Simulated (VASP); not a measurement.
# Na in VASP: single point with PBE

Aim: the single point of Na with PBE.

Everything below comes from runs of VASP 6.6.1. Logs are shortened: lines on timing, memory, paths and dates and some standing lists are left out, and cuts for length are marked.

**1. The cell of the first run**

The cell holds a sublattice, 1 atom: a = 6.035 Å, b = 6.035 Å, c = 6.035 Å, α = 90.00°, β = 90.00°, γ = 90.00°.

**2. Single point, PBE**

INCAR

```
SYSTEM = Na
PREC     = Accurate       ! precision mode
ENCUT    = 400            ! plane-wave cutoff, eV
EDIFF    = 1E-6           ! SCF threshold, eV
ISMEAR   = 0              ! smearing method
SIGMA    = 0.1            ! smearing width, eV
LREAL    = .False.        ! projectors in reciprocal space
LASPH    = .True.         ! aspherical terms in the spheres
NELM     = 120            ! most SCF steps
ALGO     = Normal         ! electronic algorithm
ISIF     = 2              ! what is computed and relaxed
LWAVE    = .False.        ! write WAVECAR
LCHARG   = .False.        ! write CHGCAR
GGA      = PE             ! functional
NBANDS   = 10             ! bands
GGA_COMPAT= .False.
```

KPOINTS

```
Automatic mesh
0
Gamma
  4 4 4
  0 0 0
```

POSCAR

```
Na
1.0
    6.0351360000      0.0000000000      0.0000000000
    0.0000000000      6.0351360000      0.0000000000
    0.0000000000      0.0000000000      6.0351360000
Na
1
Direct
    0.5000000000      0.5000000000      0.5000000000
```

Potentials or basis: VASP PAW PBE potentials, release 64 (Na_pv).

On the command line:

```bash
cat potpaw_PBE.64/Na_pv/POTCAR > POTCAR
mpirun -np 1 vasp_std > vasp.out
```

OUTCAR:

```text
SYSTEM = Na
   PREC = Accurate
   ENCUT = 400
   EDIFF = 1E-6
   ISMEAR = 0
   LREAL = .False.
   LASPH = .True.
   NELM = 120
   ISIF = 2
   GGA = PE

 ion  position               nearest neighbor table
   1  0.500  0.500  0.500-

  LATTYP: Found a simple cubic cell.
 ALAT       =     6.0351360000

  Lattice vectors:

 A1 = (   6.0351360000,   0.0000000000,   0.0000000000)
 A2 = (   0.0000000000,   6.0351360000,   0.0000000000)
 A3 = (   0.0000000000,   0.0000000000,   6.0351360000)

Analysis of symmetry for initial positions (statically):
=====================================================================
 Subroutine PRICEL returns:
 Original cell was already a primitive cell.

 Routine SETGRP: Setting up the symmetry group for a
 simple cubic supercell.

 Subroutine GETGRP returns: Found 48 space group operations
 (whereof 48 operations were pure point group operations)
 out of a pool of 48 trial point group operations.

The static configuration has the point symmetry O_h .

Analysis of symmetry for dynamics (positions and initial velocities):
=====================================================================
 Subroutine PRICEL returns:
 Original cell was already a primitive cell.

 Routine SETGRP: Setting up the symmetry group for a
 simple cubic supercell.

 Subroutine GETGRP returns: Found 48 space group operations
 (whereof 48 operations were pure point group operations)
 out of a pool of 48 trial point group operations.

The dynamic configuration has the point symmetry O_h .

 Subroutine INISYM returns: Found 48 space group operations
 (whereof 48 operations are pure point group operations),
 and found     1 'primitive' translations

----------------------------------------------------------------------------------------

                                     Primitive cell

  volume of cell :     219.8170

  direct lattice vectors                    reciprocal lattice vectors
     6.035136000  0.000000000  0.000000000     0.165696349  0.000000000  0.000000000
     0.000000000  6.035136000  0.000000000     0.000000000  0.165696349  0.000000000
     0.000000000  0.000000000  6.035136000     0.000000000  0.000000000  0.165696349

  length of vectors
     6.035136000  6.035136000  6.035136000     0.165696349  0.165696349  0.165696349

  position of ions in fractional coordinates (direct lattice)
     0.500000000  0.500000000  0.500000000

  ion indices of the primitive-cell ions
   primitive index   ion index
                 1           1

----------------------------------------------------------------------------------------

 KPOINTS: Automatic mesh

Automatic generation of k-mesh.
 Grid dimensions read from file:
 generate k-points for:    4    4    4

 Generating k-lattice:

  Cartesian coordinates                     Fractional coordinates (reciprocal lattice)
     0.041424087  0.000000000  0.000000000     0.250000000  0.000000000  0.000000000
     0.000000000  0.041424087  0.000000000     0.000000000  0.250000000  0.000000000
     0.000000000  0.000000000  0.041424087     0.000000000  0.000000000  0.250000000

  Length of vectors
     0.041424087  0.041424087  0.041424087

  Shift w.r.t. Gamma in fractional coordinates (k-lattice)
     0.000000000  0.000000000  0.000000000

 Subroutine IBZKPT returns following result:
 ===========================================

 Found     10 irreducible k-points:

 Following reciprocal coordinates:
            Coordinates               Weight
  0.000000  0.000000  0.000000      1.000000
  0.250000  0.000000  0.000000      6.000000
  0.500000  0.000000  0.000000      3.000000
  0.250000  0.250000  0.000000     12.000000
  0.500000  0.250000  0.000000     12.000000
  0.500000  0.500000  0.000000      3.000000
  0.250000  0.250000  0.250000      8.000000
  0.500000  0.250000  0.250000     12.000000
  0.500000  0.500000  0.250000      6.000000
  0.500000  0.500000  0.500000      1.000000
   k-points           NKPTS =     10   k-points in BZ     NKDIM =     10   number of bands    NBANDS=     10
   number of dos      NEDOS =    301   number of ions     NIONS =      1
   total plane-waves  NPLWV =  64000
   dimension x,y,z NGX =    40 NGY =   40 NGZ =   40
   dimension x,y,z NGXF=    80 NGYF=   80 NGZF=   80
   ions per type =               1
   NGX,Y,Z   is equivalent  to a cutoff of  11.02, 11.02, 11.02 a.u.
   NGXF,Y,Z  is equivalent  to a cutoff of  22.04, 22.04, 22.04 a.u.
 SYSTEM =  Na
   PREC   = accura    normal or accurate (medium, high low for compatibility)
   ISTART =      0    job   : 0-new  1-cont  2-samecut
   ICHARG =      2    charge: 1-file 2-atom 10-const
   ISPIN  =      1    spin polarized calculation?
   LNONCOLLINEAR =      F non collinear calculations
   LSORBIT =      F    spin-orbit coupling
   LASPH  =      T    aspherical Exc in radial PAW
   ENCUT  =  400.0 eV  29.40 Ry    5.42 a.u.   9.84  9.84  9.84*2*pi/ulx,y,z
   NELM   =    120;   NELMIN=  2; NELMDL= -5     # of ELM steps
   EDIFF  = 0.1E-05   stopping-criterion for ELM
   LREAL  =      F    real-space projection
   EDIFFG = 0.1E-04   stopping-criterion for IOM
   NSW    =      0    number of steps for IOM
   IBRION =     -1    ionic relax: 0-MD 1-quasi-New 2-CG
   NFREE  =      0    steps in history (QN), initial steepest desc. (CG)
   ISIF   =      2    stress and relaxation
   ISYM   =      2    0-nonsym 1-usesym 2-fastsym
   POTIM  = 0.5000    time-step for ionic-motion
   TEBEG  =    0.0;   TEEND  =   0.0 temperature during run
   PSTRESS=    0.0 pullay stress
   NELECT =       7.0000    total number of electrons
   NUPDOWN=      -1.0000    fix difference up-down
   EMIN   =  10.00;   EMAX   =-10.00  energy-range for DOS
   EFERMI =   0.00;   METHOD = LEGACY
   ISMEAR =     0;   SIGMA  =   0.10  broadening in eV -4-tet -1-fermi 0-gaus
   EFERMI_NEDOS =   21; number of points for ismear=-14 and -15
   IALGO  =     38    algorithm
   IMIX   =      4    mixing-type and parameters
     AMIX     =   0.40;   BMIX     =  1.00
     AMIX_MAG =   1.60;   BMIX_MAG =  1.00
  volume/ion in A,a.u.               =     219.82      1483.40
  Fermi-wavevector in a.u.,A,eV,Ry     =   0.518904  0.980587  3.663525  0.269261
  Thomas-Fermi vector in A             =   1.536022
   LORBIT       =      0    0 simple, 1 ext, 2 COOP (PROOUT), +10 PAW based schemes
   GGA     = PE    functional components
   LHFCALC =     F    Hartree Fock is set to
   AEXX    =    0.0000 exact exchange contribution
   IVDW    =     0    specifies the selected vdW correction
   LEPSILON=     F    determine dielectric tensor
   LRPA    =     F    only Hartree local field effects (RPA)
 non-spin polarized calculation
 Gauss-broadening in eV      SIGMA  =   0.10
  energy-cutoff  :      400.00
  volume of cell :      219.82
 maximum number of plane-waves:      4032
 NGX is ok and might be reduce to    40
   NGX = 19   NGY = 19   NGZ = 19

 number of electron       7.0000053 magnetization

 Free energy of the ion-electron system (eV)
  ---------------------------------------------------
  ext. energy  EPLUGINS =         0.00000000
  ---------------------------------------------------
  free energy    TOTEN  =        -0.34003745 eV

  energy without entropy =       -0.32898439  energy(sigma->0) =       -0.33451092

 E-fermi :  -2.1522     XC(G=0):  -3.0673

 val. band max:       -2.2479139380   @ k =   0.2500   0.2500   0.2500
 cond. band min:      -2.0995104673   @ k =   0.5000   0.2500   0.0000
 fundamental gap:      0.1484034707
 Fermi energy:        -2.1521814643

 k-point     1 :       0.0000    0.0000    0.0000
  band No.  band energies     occupation
      1     -28.2652      2.00000
      2     -28.2652      2.00000
      3     -28.2652      2.00000
      4      -2.8918      2.00000
      5       1.1642      0.00000
      6       1.1642      0.00000
      7       1.1642      0.00000
      8       1.5915      0.00000
      9       1.7030      0.00000
     10       1.7030      0.00000

 k-point     2 :       0.2500    0.0000    0.0000
  band No.  band energies     occupation
      1     -28.2654      2.00000
      2     -28.2653      2.00000
      3     -28.2653      2.00000
      4      -2.6766      2.00000
      5      -0.3174      0.00000
      6       1.3567      0.00000
      7       1.3567      0.00000
      8       1.8774      0.00000
      9       1.9201      0.00000
     10       3.5060      0.00000

 k-point     3 :       0.5000    0.0000    0.0000
  band No.  band energies     occupation
      1     -28.2654      2.00000
      2     -28.2653      2.00000
      3     -28.2653      2.00000
      4      -2.3118      1.97604
      5      -1.1806      0.00000
      6       1.6592      0.00000
      7       1.6592      0.00000
      8       2.2954      0.00000
      9       2.4318      0.00000
     10       2.9067      0.00000

 k-point     4 :       0.2500    0.2500    0.0000
  band No.  band energies     occupation
      1     -28.2654      2.00000
      2     -28.2654      2.00000
      3     -28.2654      2.00000
      4      -2.4620      1.99999
      5      -0.1265      0.00000
      6      -0.0757      0.00000
      7       1.5458      0.00000
      8       2.0768      0.00000
      9       2.2472      0.00000
     10       3.7781      0.00000

 k-point     5 :       0.5000    0.2500    0.0000
  band No.  band energies     occupation
      1     -28.2654      2.00000
      2     -28.2654      2.00000
      3     -28.2654      2.00000
      4      -2.0995      0.45634
      5      -0.9608      0.00000
      6       0.2749      0.00000
      7       1.3173      0.00000
      8       1.8387      0.00000
      9       2.5942      0.00000
     10       3.2044      0.00000

 k-point     6 :       0.5000    0.5000    0.0000
  band No.  band energies     occupation
      1     -28.2654      2.00000
      2     -28.2654      2.00000
      3     -28.2654      2.00000
      4      -1.7460      0.00000
      5      -0.5693      0.00000
      6      -0.5693      0.00000
      7       0.4237      0.00000
      8       2.1072      0.00000
      9       3.0443      0.00000
     10       3.5866      0.00000

 k-point     7 :       0.2500    0.2500    0.2500
  band No.  band energies     occupation
      1     -28.2654      2.00000
      2     -28.2654      2.00000
      3     -28.2654      2.00000
      4      -2.2479      1.82422
      5       0.0750      0.00000
      6       0.1315      0.00000
      7       0.1315      0.00000
      8       2.2662      0.00000
      9       2.4885      0.00000
     10       2.4885      0.00000

 k-point     8 :       0.5000    0.2500    0.2500
  band No.  band energies     occupation
      1     -28.2654      2.00000
      2     -28.2653      2.00000
      3     -28.2653      2.00000
      4      -1.8872      0.00018
      5      -0.7432      0.00000
      6       0.4771      0.00000
      7       0.4856      0.00000
      8       1.4639      0.00000
      9       1.6440      0.00000
     10       2.8118      0.00000

 k-point     9 :       0.5000    0.5000    0.2500
  band No.  band energies     occupation
      1     -28.2654      2.00000
      2     -28.2654      2.00000
      3     -28.2653      2.00000
      4      -1.5335      0.00000
      5      -0.3603      0.00000
      6      -0.3603      0.00000
      7       0.6613      0.00000
      8       0.8242      0.00000
      9       1.9886      0.00000
     10       1.9886      0.00000

 k-point    10 :       0.5000    0.5000    0.5000
  band No.  band energies     occupation
      1     -28.2655      2.00000
      2     -28.2655      2.00000
      3     -28.2655      2.00000
      4      -1.1802      0.00000
      5      -0.0089      0.00000
      6      -0.0089      0.00000
      7      -0.0089      0.00000
      8       1.1359      0.00000
      9       1.1359      0.00000
     10       1.1359      0.00000

------------------------ aborting loop because EDIFF is reached ----------------------------------------

  FORCE on cell =-STRESS in cart. coord.  units (eV):
  Direction    XX          YY          ZZ          XY          YZ          ZX
  --------------------------------------------------------------------------------------
  -------------------------------------------------------------------------------------
  Total       -0.5308378     -0.5308378     -0.5308378      0.0000000      0.0000000      0.0000000
  in kB       -3.8691113     -3.8691113     -3.8691113      0.0000000      0.0000000      0.0000000
  external PRESSURE =      -3.8691113 kB  Pullay stress =       0.0000000 kB

 VOLUME and BASIS-vectors are now :
 -----------------------------------------------------------------------------
  energy-cutoff  :      400.00
  volume of cell :      219.82
      direct lattice vectors                 reciprocal lattice vectors
     6.035136000  0.000000000  0.000000000     0.165696349  0.000000000  0.000000000
     0.000000000  6.035136000  0.000000000     0.000000000  0.165696349  0.000000000
     0.000000000  0.000000000  6.035136000     0.000000000  0.000000000  0.165696349

 POSITION                                       TOTAL-FORCE (eV/Angst)
 -----------------------------------------------------------------------------------
      3.01757      3.01757      3.01757         0.000000      0.000000      0.000000
 -----------------------------------------------------------------------------------
    total drift:                               -0.000000      0.000000     -0.000000

  FREE ENERGIE OF THE ION-ELECTRON SYSTEM (eV)
  ---------------------------------------------------
  free  energy   TOTEN  =        -0.3400374544 eV

  energy  without entropy=       -0.3289843940  energy(sigma->0) =       -0.33451092
```

It took 7.7 s on 1 thread of AMD EPYC 9R45 (Zen 5), shared host; peak memory 0.19 GiB.

What came out:

```yaml
Free_energy: -0.3400 eV
Pressure: -0.4 GPa
```
